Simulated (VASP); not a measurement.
# Pt in VASP: single point with PBE

Aim: the single point of Pt with PBE.

Program: VASP 6.6.1. These are calculated values, not measurements. Logs are shortened: lines on timing, memory, paths and dates and some standing lists are left out, and cuts for length are marked.

## (1) The cell of the first run

The cell holds a slab with vacuum, 26 atoms: a = 16.844 Å, b = 2.807 Å, c = 21.169 Å, α = 90.00°, β = 90.00°, γ = 120.00°.

## (2) Single point, PBE

Input file INCAR:

```
PREC = Accurate ; ENCUT = 520
EDIFF = 1E-6 ; ISMEAR = 0
SIGMA = 0.1 ; LREAL = Auto
LASPH = True ; NELM = 100
ALGO = Fast ; ISIF = 2
LWAVE = False ; LCHARG = False
LDIPOL = True ; IDIPOL = 3
DIPOL = 0.5 0.5 0.253 ; GGA = PE
NBANDS = 149 ; KPAR = 4
```

Input file KPOINTS:

```
regular mesh
0
Gamma
  2 12 1
```

Input file POSCAR:

```
Pt
1.0
   16.8437670130      0.0000000000      0.0000000000
   -1.4036472511      2.4311883548      0.0000000000
    0.0000000000      0.0000000000     21.1685854506
Pt
26
Direct
    0.0000000000      0.0000000000      0.0708597182
    0.0555555556      0.6666666668      0.1791402818
    0.1073260578      0.3219781734      0.2867705581
    0.1666666667      1.0000000001      0.0708597182
    0.2222222222      0.6666666666      0.1791402818
    0.2779776002      0.3339328005      0.2868285667
    0.3333333333      0.9999999999      0.0708597182
    0.3888888889      0.6666666667      0.1791402818
    0.4432601609      0.3297804827      0.2867958184
    0.5000000000      0.0000000000      0.0708597182
    0.5555555556      0.6666666668      0.1791402818
    0.6099710425      0.3299131276      0.2854104603
    0.6666666667      1.0000000001      0.0708597182
    0.7222222222      0.6666666666      0.1791402818
    0.7762663531      0.3287990592      0.2857957107
    0.8333333333     -0.0000000001      0.0708597182
    0.8888888889      0.6666666667      0.1791402818
    0.9420105497      0.3260316492      0.2888421903
   -0.0201226893     -0.0603680680      0.4001662476
    0.1695047884      0.0085143652      0.3882955422
    0.3428962787      0.0286888361      0.3993135011
    0.5019098416      0.0057295247      0.3957112586
    0.6612416724     -0.0162749829      0.3954541213
    0.8196818231     -0.0409545308      0.3965386782
    0.0663271986      0.6989815957      0.4910453888
    0.2257137808      0.6771413425      0.4945087366
```

Potentials or basis: VASP PAW PBE potentials, release 64 (Pt).

Command:

```bash
cat potpaw_PBE.64/Pt/POTCAR > POTCAR
mpirun -np 4 vasp_std > vasp.out
```

OUTCAR:

```text
PREC = Accurate
   ENCUT = 520
   EDIFF = 1E-6
   ISMEAR = 0
   LREAL = Auto
   LASPH = True
   NELM = 100
   ISIF = 2
   GGA = PE

 ion  position               nearest neighbor table
   1  0.000  0.000  0.071-  17 2.81  16 2.81   4 2.81   4 2.81  16 2.81   2 2.81   2 2.81
   2  0.056  0.667  0.179-   3 2.78   3 2.78   5 2.81   5 2.81   4 2.81  17 2.81  17 2.81   1 2.81
                             1 2.81  18 2.85
   3  0.107  0.322  0.287-  20 2.72  20 2.72   2 2.78   2 2.78  18 2.79  18 2.79   5 2.83   6 2.86
                             6 2.86  19 3.04
   4  0.167  0.000  0.071-   7 2.81   7 2.81   5 2.81   5 2.81   2 2.81   1 2.81   1 2.81
   5  0.222  0.667  0.179-   6 2.80   6 2.80   2 2.81   2 2.81   4 2.81   4 2.81   7 2.81   8 2.81
                             8 2.81   3 2.83
   6  0.278  0.334  0.287-  20 2.67   9 2.79   9 2.79   8 2.80   5 2.80   5 2.80   3 2.86   3 2.86
                            21 2.92  21 2.92
   7  0.333  1.000  0.071-   4 2.81   4 2.81   5 2.81  10 2.81  10 2.81   8 2.81   8 2.81
   8  0.389  0.667  0.179-   9 2.79   9 2.79   6 2.80  10 2.81   5 2.81  11 2.81   5 2.81  11 2.81
                             7 2.81   7 2.81
   9  0.443  0.330  0.287-   6 2.79   6 2.79   8 2.79   8 2.79  21 2.80  11 2.81  12 2.81  12 2.81
                            22 2.83  22 2.83
  10  0.500  0.000  0.071-   8 2.81   7 2.81  13 2.81  13 2.81   7 2.81  11 2.81  11 2.81
  11  0.556  0.667  0.179-  12 2.77  12 2.77   9 2.81  14 2.81  14 2.81  13 2.81   8 2.81   8 2.81
[... 19 lines left out ...]
  22  0.502  0.006  0.396-  21 2.71  21 2.71  23 2.72  23 2.72  12 2.82   9 2.83   9 2.83
  23  0.661  0.984  0.395-  24 2.70  24 2.70  22 2.72  22 2.72  12 2.82  12 2.82  15 2.86
  24  0.820  0.959  0.397-  23 2.70  23 2.70  19 2.73  19 2.73  15 2.80  15 2.80  18 2.90
  25  0.066  0.699  0.491-  20 2.65  19 2.69  19 2.69  26 2.72  26 2.72
  26  0.226  0.677  0.495-  21 2.64  25 2.72  25 2.72  20 2.77  20 2.77

  Warning from LATTYP: Monoclinic adjustment (A1->A3, A2->A1, A3->A2)!
  LATTYP: Found a simple orthorhombic cell.
 ALAT       =     2.8072945022
 B/A-ratio  =     5.1961524227
 C/A-ratio  =     7.5405645664

  Lattice vectors:

 A1 = (   1.4036472511,  -2.4311883548,   0.0000000000)
 A2 = (  12.6328252597,   7.2935650644,   0.0000000000)
 A3 = (   0.0000000000,   0.0000000000,  21.1685854506)

Analysis of symmetry for initial positions (statically):
=====================================================================
 Subroutine PRICEL returns:
 Original cell was already a primitive cell.

 Routine SETGRP: Setting up the symmetry group for a
 simple orthorhombic supercell.

 Subroutine GETGRP returns: Found  2 space group operations
 (whereof  2 operations were pure point group operations)
 out of a pool of  8 trial point group operations.

The static configuration has the point symmetry C_1h.

[... 164 lines left out ...]
   IMIX   =      4    mixing-type and parameters
     AMIX     =   0.40;   BMIX     =  1.00
     AMIX_MAG =   1.60;   BMIX_MAG =  1.00
  volume/ion in A,a.u.               =      33.34       224.99
  Fermi-wavevector in a.u.,A,eV,Ry     =   1.095846  2.070848 16.338933  1.200878
  Thomas-Fermi vector in A             =   2.232177
   LORBIT       =      0    0 simple, 1 ext, 2 COOP (PROOUT), +10 PAW based schemes
   GGA     = PE    functional components
   LHFCALC =     F    Hartree Fock is set to
   AEXX    =    0.0000 exact exchange contribution
   IVDW    =     0    specifies the selected vdW correction
   LEPSILON=     F    determine dielectric tensor
   LRPA    =     F    only Hartree local field effects (RPA)
 non-spin polarized calculation
 RMM-DIIS sequential band-by-band and
 Gauss-broadening in eV      SIGMA  =   0.10
  energy-cutoff  :      520.00
  volume of cell :      866.86
 maximum number of plane-waves:     23420
 NGX is ok and might be reduce to   126

 dipolmoment           0.000000      0.000000      0.000296 electrons x Angstroem

 number of electron     259.9999992 magnetization

 dipolmoment           0.000000      0.000000     -0.051067 electrons x Angstroem

 Free energy of the ion-electron system (eV)
  ---------------------------------------------------
  ext. energy  EPLUGINS =         0.00000000
  ---------------------------------------------------
  free energy    TOTEN  =      -150.51797404 eV

  energy without entropy =     -150.27805137  energy(sigma->0) =     -150.39801271

 E-fermi :   1.9475     XC(G=0):  -7.0882

 val. band max:        1.9457656269   @ k =   0.5000   0.5000   0.0000
 cond. band min:       1.9513008768   @ k =   0.0000   0.5000   0.0000
 fundamental gap:      0.0055352499
 Fermi energy:         1.9475449920

 k-point     1 :       0.0000    0.0000    0.0000
  band No.  band energies     occupation
      1      -7.3744      2.00000
      2      -6.5259      2.00000
      3      -6.4543      2.00000
      4      -6.1942      2.00000
      5      -5.4529      2.00000
      6      -5.3047      2.00000
[... 1584 lines left out ...]
    141       4.2936      0.00000
    142       4.3155      0.00000
 [bands above 142 left out]

------------------------ aborting loop because EDIFF is reached ----------------------------------------

 vacuum level on the upper side and lower side of the slab       (xc-potential included)        -0.323        -0.055

  FORCE on cell =-STRESS in cart. coord.  units (eV):
  Direction    XX          YY          ZZ          XY          YZ          ZX
  --------------------------------------------------------------------------------------
  -------------------------------------------------------------------------------------
  Total      -19.7882090    -23.4216226     -0.0607274      3.1466284     -0.1822625     -0.3156873
  in kB      -36.5735739    -43.2890336     -0.1122395      5.8157586     -0.3368667     -0.5834694
  external PRESSURE =     -26.6582823 kB  Pullay stress =       0.0000000 kB

 VOLUME and BASIS-vectors are now :
 -----------------------------------------------------------------------------
  energy-cutoff  :      520.00
  volume of cell :      866.86
      direct lattice vectors                 reciprocal lattice vectors
    16.843767013  0.000000000  0.000000000     0.059369142  0.034276790  0.000000000
    -1.403647251  2.431188355  0.000000000     0.000000000  0.411321483  0.000000000
     0.000000000  0.000000000 21.168585451     0.000000000  0.000000000  0.047239812

 POSITION                                       TOTAL-FORCE (eV/Angst)
 -----------------------------------------------------------------------------------
      0.00000      0.00000      1.50000        -0.021356     -0.012330     -0.040731
      0.00000      1.62079      3.79215        -0.038550     -0.022257      0.239490
      1.35583      0.78279      6.07053        -0.004216     -0.002434      0.007483
      2.80729      0.00000      1.50000         0.050807      0.029333     -0.064210
      2.80729      1.62079      3.79215        -0.034393     -0.019857      0.011282
      4.21347      0.81185      6.07176        -0.011849     -0.006841      0.003437
[... 18 lines left out ...]
      0.13608      1.69936     10.39474         0.012659      0.007309     -0.023823
      2.85140      1.64626     10.46805        -0.021795     -0.012583     -0.023669
 -----------------------------------------------------------------------------------
    total drift:                                0.006179      0.003568     -0.000789

  FREE ENERGIE OF THE ION-ELECTRON SYSTEM (eV)
  ---------------------------------------------------
  free  energy   TOTEN  =      -150.5179740404 eV

  energy  without entropy=     -150.2780513730  energy(sigma->0) =     -150.39801271

 vacuum level on the upper side and lower side of the slab         7.201         7.476
```

OSZICAR:

```text
N       E                     dE             d eps       ncg     rms          rms(c)
DAV:   1     0.178080620661E+04    0.17808E+04   -0.12079E+05  3278   0.154E+03
DAV:   2    -0.245852319157E+02   -0.18054E+04   -0.16993E+04  3707   0.314E+02
DAV:   3    -0.150259389365E+03   -0.12567E+03   -0.11379E+03  4268   0.689E+01
DAV:   4    -0.159776395088E+03   -0.95170E+01   -0.86829E+01  4716   0.159E+01
[... 38 lines left out ...]
RMM:  43    -0.150517968283E+03   -0.42488E-05   -0.26723E-07  1172   0.843E-04    0.256E-03
RMM:  44    -0.150517969646E+03   -0.13630E-05   -0.12694E-07   872   0.701E-04    0.130E-03
RMM:  45    -0.150517971807E+03   -0.21605E-05   -0.12191E-07   887   0.669E-04    0.993E-04
RMM:  46    -0.150517973377E+03   -0.15703E-05   -0.95182E-08   744   0.658E-04    0.468E-04
RMM:  47    -0.150517974040E+03   -0.66313E-06   -0.54575E-08   528   0.607E-04
   1 F= -.15051797E+03 E0= -.15039801E+03  d E =-.239923E+00
```

Run time: 50 min. Hardware: 4 MPI ranks of Oxide Virtual Turin-like, shared host; peak memory 1.6 GiB.

What came out:

```
Free energy            : -150.5180 eV
Largest force          : 0.248 eV/Å
Band gap on the k mesh : zero (bands 130 and 131 overlap by 0.80 eV)
```

Forces on the atoms (eV/Å):
```
Pt  -0.021 -0.012 -0.041
Pt  -0.039 -0.022  0.239
Pt  -0.004 -0.002  0.007
Pt   0.051  0.029 -0.064
Pt  -0.034 -0.020  0.011
Pt  -0.012 -0.007  0.003
Pt   0.065  0.038 -0.066
Pt  -0.052 -0.030  0.176
Pt  -0.008 -0.005 -0.003
Pt   0.026  0.015 -0.074
Pt  -0.119 -0.069 -0.033
Pt   0.002  0.001 -0.011
Pt   0.038  0.022 -0.093
Pt   0.028  0.016 -0.036
Pt   0.003  0.002 -0.002
Pt  -0.069 -0.040 -0.076
Pt   0.146  0.084  0.183
Pt   0.006  0.003 -0.001
Pt  -0.002 -0.001 -0.009
Pt   0.002  0.001  0.000
Pt   0.005  0.003 -0.019
Pt  -0.002 -0.001 -0.014
Pt   0.000  0.000 -0.010
Pt   0.001  0.000 -0.021
Pt   0.013  0.007 -0.024
Pt  -0.022 -0.013 -0.024
```

Levels at points of the mesh, in eV from the Fermi level:
| k point | band 129 | band 130 | band 131 | band 132 | band 133 | band 134 | band 135 | band 136 |
| --- | --- | --- | --- | --- | --- | --- | --- | --- |
| (0.00, 0.00, 0.00) | -0.31 | -0.30 | -0.23 | -0.12 | -0.09 | -0.05 | -0.04 | -0.01 |
| (0.50, 0.00, 0.00) | -0.17 | -0.16 | -0.16 | -0.12 | -0.06 | -0.02 | 0.02 | 0.03 |
| (0.00, 0.50, 0.00) | 0.55 | 0.55 | 0.92 | 0.98 | 1.83 | 1.85 | 1.86 | 1.86 |
| (0.50, 0.50, 0.00) | 0.49 | 0.53 | 1.48 | 1.50 | 1.54 | 1.55 | 1.92 | 1.92 |

Caveat: spin-orbit coupling is left out, which moves the levels of the heavy elements.
